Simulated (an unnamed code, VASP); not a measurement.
## FeCo: VASP beside the unnamed code

The input INCAR:

```
PREC = Accurate ; ENCUT = 600
EDIFF = 1E-6 ; ISMEAR = 0
SIGMA = 0.05 ; LREAL = False
LASPH = True ; NELM = 200
ALGO = Normal ; ISIF = 2
LWAVE = False ; LCHARG = False
ISPIN = 2 ; MAGMOM = 2.5 2.5 1.5 1.5
LORBIT = 11 ; LMAXMIX = 4
GGA = PE ; NBANDS = 29
GGA_COMPAT = False
```

File KPOINTS:

```
regular mesh
0
Gamma
  10 10 10
```

The input POSCAR:

```
FeCo
1.0
    0.0000000000      2.8455196141      2.8455196141
    2.8455196141      0.0000000000      2.8455196141
    2.8455196141      2.8455196141      0.0000000000
Fe Co
2 2
Direct
    0.2500000000      0.2500000000      0.2500000000
    0.7500000000      0.7500000000      0.7500000000
    0.0000000000      0.0000000000      0.0000000000
    0.5000000000      0.5000000000      0.5000000000
```

Input for the unnamed code:

```yaml
crystal:
  lattice:
    - [0.0, 2.8455196141, 2.8455196141]
    - [2.8455196141, 0.0, 2.8455196141]
    - [2.8455196141, 2.8455196141, 0.0]
  atoms:
    - { symbol: Fe, position: [0.25, 0.25, 0.25], spin: 2.5 }
    - { symbol: Co, position: [0.0, 0.0, 0.0], spin: 1.5 }
    - { symbol: Fe, position: [0.75, 0.75, 0.75], spin: 2.5 }
    - { symbol: Co, position: [0.5, 0.5, 0.5], spin: 1.5 }
basis:
  ecutwfc: 420
  ecutrho_ratio: 4
kpoints:
  mp_grid: { grid: [10, 10, 10] }
hamiltonian:
  xc: pbe
scf:
  occupations: { method: gaussian, width: 0.05 }
  lower_state_search: "off"
output:
  forces: true
  stress: true
  eigenvalues: true
  populations: true
magnetization:
  spin_polarized: true
```

Alike in both runs: task single point; functional PBE; k mesh 10 × 10 × 10; occupations gaussian, width 0.05 eV; collinear spin.

|  | VASP | unnamed code |
| --- | --- | --- |
| version | VASP 6.6.1 | unnamed code |
| potentials or method | VASP PAW PBE potentials, release 64 (Fe, Co) | scalar-relativistic, plane waves, PAW |
| plane-wave cutoff (eV) | 600 | 420 |
| valence electrons in the cell | 34 | 66 |

|  | VASP | unnamed code | unnamed code less VASP |
| --- | --- | --- | --- |
| gap on the k mesh at the Fermi level (eV) | none | none | - |
| pressure (GPa) | -0.6 | -0.1 | +0.43 |
| net moment per atom (μB) | 2.27 | 2.27 | 0.000 |
| size of the moment on the site where the two differ most (μB) | 1.77 | 1.83 | +0.064 |

Site moments also hang on the region over which each program counts them. A gap of «none» marks a metal or a gap that the smearing closes. VASP's potentials hold 34 valence electrons a cell and the unnamed code's 66, so a difference there can come from the potentials and not from the codes.

Cost of the runs:

|  | VASP | unnamed code |
| --- | --- | --- |
| wall time | not given | 8.7 s |
| run on | 1 core | 2 threads |
| processor | Intel Xeon 6975P-C (Granite Rapids) | Arm Neoverse V2 |
| launch command | `mpirun -np 1 vasp_std > vasp.out` | `dft run input.yaml --threads 2 --pin off --max-ram 5120MiB --backend cpu --events-out ev --progress --plain --runs-dir out` |

Each run was timed once on a host shared with other jobs, which can slow it. A run may also have computed things that aren't shown. The unnamed code was a development build.
